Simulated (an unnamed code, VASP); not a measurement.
**Ta in VASP and in the unnamed code**

```
Ta
1.0
    -1.62767    1.62767    1.62767
     1.62767   -1.62767    1.62767
     1.62767    1.62767   -1.62767
Ta
1
Direct
  0.00000 0.00000 0.00000
```

Alike in both runs: task single point; functional LDA; k mesh 4 × 4 × 4; occupations fermi-dirac, width 0.1 eV; no spin polarisation.

|  | VASP | unnamed code |
| --- | --- | --- |
| version | VASP 6.6.1 | unnamed code |
| potentials or method | VASP PAW LDA potentials, release 64 (Ta_pv), cutoff 520 eV | plane waves (420 eV) with PAW, scalar-relativistic |
| valence electrons in the cell | 11 | 13 |

```csv
,VASP,unnamed code,unnamed code less VASP
pressure (GPa),2.2,1.2,-1.06
```

LDA's correlation is that of Perdew and Zunger in VASP and of Perdew and Wang (1992) in the unnamed code. VASP's potentials hold 11 valence electrons a cell and the unnamed code's 13, so a difference there can come from the potentials and not from the codes.

The k mesh is coarse, so the values compare programs but aren't converged. Neither program's run includes spin-orbit coupling.

How long it took:

- unnamed code: 0.34 s of wall time on 2 threads of an Arm Neoverse V1, started by `dft run input.yaml --threads 2 --pin off --max-ram 5120MiB --backend cpu --events-out ev --progress --plain --runs-dir out`.

Each run was timed once on a host shared with other jobs, which can slow it. A run may also have computed things that aren't shown. The unnamed code was a development build.
